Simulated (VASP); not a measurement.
Runs of VASP 6.6.1 on SiF. The structure is that of space group Pm-3m (No. 221), or close to it. The cells are those of the table. 

| task | spin | cell | k mesh | gap on the mesh (eV) | pressure (GPa) | moment (μB) |
| --- | --- | --- | --- | --- | --- | --- |
| single point | collinear, ferromagnetic start | a = 3.293 Å, 2 atoms | 6 × 6 × 6 | none | -10.5 | 0.00 |
| relaxation of cell and atoms | collinear, ferromagnetic start | relaxed from a = 3.293 Å, 2 atoms | 6 × 6 × 6 | none | 0.1 | 0.00 |
| single point | collinear, ferromagnetic start | a = 3.030 Å, 2 atoms | 18 × 18 × 18 | none | (a) | 0.00 |
| single point | off | a = 3.293 Å, 2 atoms | 6 × 6 × 6 | none | -10.5 | - |
| single point | collinear, ferromagnetic start | a = 3.037 Å, 2 atoms | 6 × 6 × 6 | none | -0.7 | 0.01 |

Alike in all rows: level PBE; potentials or basis VASP PAW PBE potentials, release 64 (Si, F); cutoff (eV) 600; smearing gaussian 0.1 eV.

Task: Fill in the values left out.

Result: (a) -0.3.

Caveats: an odd number of electrons without spin polarisation forces a metal (some runs); a magnetic or distorted state may lie lower (some runs).

A gap of «none» marks levels without a gap at the run's occupations.

Wall time of the runs with 2 atoms in the input: PBE single point (4 runs), 14 s to 3.9 min each; PBE cell relaxation, 82 s. They ran on one MPI rank of AMD EPYC 7R13. Launch command: `mpirun -np 1 vasp_std > vasp.out`. The times give a sense of scale, and aren't a controlled comparison. The hosts were shared, so the times are rough.
